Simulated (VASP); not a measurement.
# Pt (Immm) in VASP: single point with LDA

Aim: the single point of Pt with LDA.

Program: VASP 6.6.1. These are calculated values, not measurements. Logs are shortened: lines on timing, memory, paths and dates and some standing lists are left out, and cuts for length are marked.

## Step 1: The cell of the first run

Symmetry: Immm, No. 71, orthorhombic system. Conventional cell: a = 2.727 Å, b = 2.810 Å, c = 3.916 Å, α = 90.00°, β = 90.00°, γ = 90.00°. Pt (site symmetry mmm) has 12 Pt at 2.73 to 2.81 Å within 3.6 Å.

## Step 2: Single point, LDA

INCAR reads:

```
PREC     = Accurate       # precision mode
ENCUT    = 500            # plane-wave cutoff, eV
EDIFF    = 1E-6           # SCF threshold, eV
ISMEAR   = 0              # smearing method
SIGMA    = 0.15           # smearing width, eV
LREAL    = False          # projectors in reciprocal space
LASPH    = True           # aspherical terms in the spheres
NELM     = 120            # most SCF steps
ALGO     = Normal         # electronic algorithm
ISIF     = 2              # what is computed and relaxed
LWAVE    = False          # write WAVECAR
LCHARG   = False          # write CHGCAR
NBANDS   = 11             # bands
GGA_COMPAT= False
```

KPOINTS reads:

```
regular mesh
0
Gamma
  20 20 20
```

POSCAR reads:

```
Pt
1.0
   -0.0293685000      1.9579000000      1.9579000000
    1.9579000000     -0.0293685000      1.9579000000
    1.9285315000      1.9285315000      0.0000000000
Pt
1
Direct
    0.0000000000      0.0000000000      0.0000000000
```

Potentials or basis: VASP PAW LDA potentials, release 64 (Pt).

Run with:

```bash
cat potpaw_LDA.64/Pt/POTCAR > POTCAR
mpirun -np 1 vasp_std > vasp.out
```

OUTCAR:

```text
PREC = Accurate
   ENCUT = 500
   EDIFF = 1E-6
   ISMEAR = 0
   LREAL = False
   LASPH = True
   NELM = 120
   ISIF = 2

 ion  position               nearest neighbor table
   1  0.000  0.000  0.000-

  LATTYP: Found a body centered orthorhombic cell.
 ALAT       =     2.7273554028
 B/A-ratio  =     1.0304568528
 C/A-ratio  =     1.4357498095

  Lattice vectors:

 A1 = (   0.0293685000,  -1.9579000000,  -1.9579000000)
 A2 = (  -0.0293685000,   1.9579000000,  -1.9579000000)
 A3 = (   1.9579000000,  -0.0293685000,   1.9579000000)

Analysis of symmetry for initial positions (statically):
=====================================================================
 Subroutine PRICEL returns:
 Original cell was already a primitive cell.

 Routine SETGRP: Setting up the symmetry group for a
 body centered orthorhombic supercell.

 Subroutine GETGRP returns: Found  8 space group operations
 (whereof  8 operations were pure point group operations)
 out of a pool of  8 trial point group operations.

The static configuration has the point symmetry D_2h.

Analysis of symmetry for dynamics (positions and initial velocities):
=====================================================================
 Subroutine PRICEL returns:
 Original cell was already a primitive cell.

 Routine SETGRP: Setting up the symmetry group for a
 body centered orthorhombic supercell.

 Subroutine GETGRP returns: Found  8 space group operations
 (whereof  8 operations were pure point group operations)
 out of a pool of  8 trial point group operations.

The dynamic configuration has the point symmetry D_2h.

 Subroutine INISYM returns: Found  8 space group operations
 (whereof  8 operations are pure point group operations),
 and found     1 'primitive' translations

----------------------------------------------------------------------------------------

                                     Primitive cell

  volume of cell :      15.0073

  direct lattice vectors                    reciprocal lattice vectors
    -0.029368500  1.957900000  1.957900000    -0.251601633  0.251601633  0.255375658
     1.957900000 -0.029368500  1.957900000     0.251601633 -0.251601633  0.255375658
     1.928531500  1.928531500  0.000000000     0.259264627  0.259264627 -0.255375658

  length of vectors
     2.769044479  2.769044479  2.727355403     0.437976586  0.437976586  0.446825492

  position of ions in fractional coordinates (direct lattice)
     0.000000000  0.000000000  0.000000000

  ion indices of the primitive-cell ions
   primitive index   ion index
                 1           1

----------------------------------------------------------------------------------------

 KPOINTS: regular mesh

Automatic generation of k-mesh.
 Grid dimensions read from file:
 generate k-points for:   20   20   20

 Generating k-lattice:

  Cartesian coordinates                     Fractional coordinates (reciprocal lattice)
    -0.012580082  0.012580082  0.012768783     0.050000000  0.000000000  0.000000000
     0.012580082 -0.012580082  0.012768783     0.000000000  0.050000000  0.000000000
     0.012963231  0.012963231 -0.012768783     0.000000000  0.000000000  0.050000000

  Length of vectors
     0.021898829  0.021898829  0.022341275

  Shift w.r.t. Gamma in fractional coordinates (k-lattice)
     0.000000000  0.000000000  0.000000000

 Subroutine IBZKPT returns following result:
 ===========================================

 Found   1166 irreducible k-points:

 Following reciprocal coordinates:
            Coordinates               Weight
  0.000000  0.000000  0.000000      1.000000
  0.050000  0.000000  0.000000      4.000000
  0.100000  0.000000  0.000000      4.000000
  0.150000  0.000000  0.000000      4.000000
  0.200000  0.000000  0.000000      4.000000
  0.250000  0.000000  0.000000      4.000000
[... 16 lines left out ...]
 -0.400000  0.050000  0.000000      4.000000
 -0.350000  0.050000  0.000000      4.000000
 [... further k-points ...]
   k-points           NKPTS =   1166   k-points in BZ     NKDIM =   1166   number of bands    NBANDS=     11
   number of dos      NEDOS =    301   number of ions     NIONS =      1
   total plane-waves  NPLWV =   8000
   dimension x,y,z NGX =    20 NGY =   20 NGZ =   20
   dimension x,y,z NGXF=    40 NGYF=   40 NGZF=   40
   ions per type =               1
   NGX,Y,Z   is equivalent  to a cutoff of  12.01, 12.01, 12.19 a.u.
   NGXF,Y,Z  is equivalent  to a cutoff of  24.01, 24.01, 24.38 a.u.
 SYSTEM =  unknown system
   PREC   = accura    normal or accurate (medium, high low for compatibility)
   ISTART =      0    job   : 0-new  1-cont  2-samecut
   ICHARG =      2    charge: 1-file 2-atom 10-const
   ISPIN  =      1    spin polarized calculation?
   LNONCOLLINEAR =      F non collinear calculations
   LSORBIT =      F    spin-orbit coupling
   LASPH  =      T    aspherical Exc in radial PAW
   ENCUT  =  500.0 eV  36.75 Ry    6.06 a.u.   5.05  5.05  4.97*2*pi/ulx,y,z
   NELM   =    120;   NELMIN=  2; NELMDL= -5     # of ELM steps
   EDIFF  = 0.1E-05   stopping-criterion for ELM
   LREAL  =      F    real-space projection
   EDIFFG = 0.1E-04   stopping-criterion for IOM
   NSW    =      0    number of steps for IOM
   IBRION =     -1    ionic relax: 0-MD 1-quasi-New 2-CG
   NFREE  =      0    steps in history (QN), initial steepest desc. (CG)
   ISIF   =      2    stress and relaxation
   ISYM   =      2    0-nonsym 1-usesym 2-fastsym
   POTIM  = 0.5000    time-step for ionic-motion
   TEBEG  =    0.0;   TEEND  =   0.0 temperature during run
   PSTRESS=    0.0 pullay stress
   NELECT =      10.0000    total number of electrons
   NUPDOWN=      -1.0000    fix difference up-down
   EMIN   =  10.00;   EMAX   =-10.00  energy-range for DOS
   EFERMI =   0.00;   METHOD = LEGACY
   ISMEAR =     0;   SIGMA  =   0.15  broadening in eV -4-tet -1-fermi 0-gaus
   EFERMI_NEDOS =   21; number of points for ismear=-14 and -15
   IALGO  =     38    algorithm
   IMIX   =      4    mixing-type and parameters
     AMIX     =   0.40;   BMIX     =  1.00
     AMIX_MAG =   1.60;   BMIX_MAG =  1.00
  volume/ion in A,a.u.               =      15.01       101.27
  Fermi-wavevector in a.u.,A,eV,Ry     =   1.429904  2.702127 27.818821  2.044626
  Thomas-Fermi vector in A             =   2.549807
   LORBIT       =      0    0 simple, 1 ext, 2 COOP (PROOUT), +10 PAW based schemes
   GGA     = CA    functional components
   LHFCALC =     F    Hartree Fock is set to
   AEXX    =    0.0000 exact exchange contribution
   IVDW    =     0    specifies the selected vdW correction
   LEPSILON=     F    determine dielectric tensor
   LRPA    =     F    only Hartree local field effects (RPA)
 non-spin polarized calculation
 Gauss-broadening in eV      SIGMA  =   0.15
  energy-cutoff  :      500.00
  volume of cell :       15.01
 maximum number of plane-waves:       393
   NGX = 11   NGY = 11   NGZ =  9

 number of electron      10.0000000 magnetization

 Free energy of the ion-electron system (eV)
  ---------------------------------------------------
  ext. energy  EPLUGINS =         0.00000000
  ---------------------------------------------------
  free energy    TOTEN  =        -7.51025720 eV

  energy without entropy =       -7.49111262  energy(sigma->0) =       -7.50068491

 E-fermi :  11.2396     XC(G=0): -13.7149

 val. band max:       11.2386997501   @ k =  -0.2500   0.2500   0.2000
 cond. band min:      11.2396761177   @ k =   0.2000   0.0500   0.5000
 fundamental gap:      0.0009763676
 Fermi energy:        11.2396214287

 k-point     1 :       0.0000    0.0000    0.0000
  band No.  band energies     occupation
      1       0.9333      2.00000
      2       7.2057      2.00000
      3       7.3547      2.00000
      4       7.5748      2.00000
      5       9.6061      2.00000
      6       9.6160      2.00000
      7      25.8298      0.00000
      8      30.3146      0.00000
      9      30.8065      0.00000
     10      31.2892      0.00000
     11      36.2658      0.00000

 k-point     2 :       0.0500    0.0000    0.0000
  band No.  band energies     occupation
      1       1.0321      2.00000
      2       7.1870      2.00000
      3       7.3650      2.00000
      4       7.6140      2.00000
      5       9.5878      2.00000
      6       9.5972      2.00000
      7      25.9809      0.00000
      8      29.9175      0.00000
      9      30.8540      0.00000
     10      31.4394      0.00000
     11      36.8448      0.00000

 k-point     3 :       0.1000    0.0000    0.0000
  band No.  band energies     occupation
      1       1.3212      2.00000
      2       7.0999      2.00000
      3       7.4305      2.00000
      4       7.7192      2.00000
      5       9.5481      2.00000
      6       9.5563      2.00000
      7      26.3986      0.00000
      8      28.8104      0.00000
      9      31.2797      0.00000
     10      31.8799      0.00000
     11      37.7937      0.00000

 k-point     4 :       0.1500    0.0000    0.0000
  band No.  band energies     occupation
      1       1.7755      2.00000
      2       6.9764      2.00000
      3       7.5274      2.00000
      4       7.8494      2.00000
      5       9.5345      2.00000
      6       9.5389      2.00000
      7      26.9200      0.00000
      8      27.4933      0.00000
      9      32.0080      0.00000
     10      32.5788      0.00000
     11      36.6492      0.00000
[... 239 lines left out ...]
 k-point    22 :      -0.4500    0.0500    0.0000
  band No.  band energies     occupation
      1       3.8567      2.00000
      2       7.1276      2.00000
      3       7.5996      2.00000
      4       9.8393      2.00000
      5      11.2204      1.14365
      6      11.7805      0.00000
      7      17.1732      0.00000
      8      25.7062      0.00000
      9      29.8540      0.00000
     10      30.7949      0.00000
     11      39.4217      0.00000

 k-point    23 :      -0.4000    0.0500    0.0000
  band No.  band energies     occupation
      1       3.8467      2.00000
      2       7.1909      2.00000
      3       7.6497      2.00000
      4       9.2020      2.00000
      5      10.9329      1.99617
      6      11.3990      0.13301
      7      18.4262      0.00000
      8      25.9507      0.00000
      9      30.1205      0.00000
     10      31.5717      0.00000
     11      38.3160      0.00000

 k-point    24 :      -0.3500    0.0500    0.0000
  band No.  band energies     occupation
      1       3.7829      2.00000
      2       7.2929      2.00000
      3       7.7423      2.00000
      4       8.2862      2.00000
      5      10.5341      2.00000
      6      11.0090      1.97034
      7      20.1338      0.00000
      8      26.3875      0.00000
      9      30.7399      0.00000
     10      32.7537      0.00000
     11      36.7793      0.00000

 [... further k-points ...]

------------------------ aborting loop because EDIFF is reached ----------------------------------------

  FORCE on cell =-STRESS in cart. coord.  units (eV):
  Direction    XX          YY          ZZ          XY          YZ          ZX
  --------------------------------------------------------------------------------------
  -------------------------------------------------------------------------------------
  Total       -0.3391660     -0.3391660     -0.4192502      0.2229791      0.0000000      0.0000000
  in kB      -36.2092138    -36.2092138    -44.7589735     23.8051570      0.0000000      0.0000000
  external PRESSURE =     -39.0591337 kB  Pullay stress =       0.0000000 kB

 VOLUME and BASIS-vectors are now :
 -----------------------------------------------------------------------------
  energy-cutoff  :      500.00
  volume of cell :       15.01
      direct lattice vectors                 reciprocal lattice vectors
    -0.029368500  1.957900000  1.957900000    -0.251601633  0.251601633  0.255375658
     1.957900000 -0.029368500  1.957900000     0.251601633 -0.251601633  0.255375658
     1.928531500  1.928531500  0.000000000     0.259264627  0.259264627 -0.255375658

 POSITION                                       TOTAL-FORCE (eV/Angst)
 -----------------------------------------------------------------------------------
      0.00000      0.00000      0.00000         0.000000      0.000000      0.000000
 -----------------------------------------------------------------------------------
    total drift:                                0.000000      0.000000      0.000000

  FREE ENERGIE OF THE ION-ELECTRON SYSTEM (eV)
  ---------------------------------------------------
  free  energy   TOTEN  =        -7.5102571971 eV

  energy  without entropy=       -7.4911126219  energy(sigma->0) =       -7.50068491
```

Run time: 1.9 min. Hardware: 1 thread of Intel Xeon (Emerald Rapids), shared host; peak memory 0.28 GiB.

Results:

* Free energy: -7.5103 eV
* Pressure: -3.9 GPa
* Band gap on the k mesh: zero (bands 5 and 6 overlap by 2.31 eV)

Stress tensor (GPa, compression positive):
```
-3.62  2.38  0.00
 2.38 -3.62  0.00
 0.00  0.00 -4.48
```

Caveat: the cell stands under tension; spin-orbit coupling is left out, which moves the levels of the heavy elements.
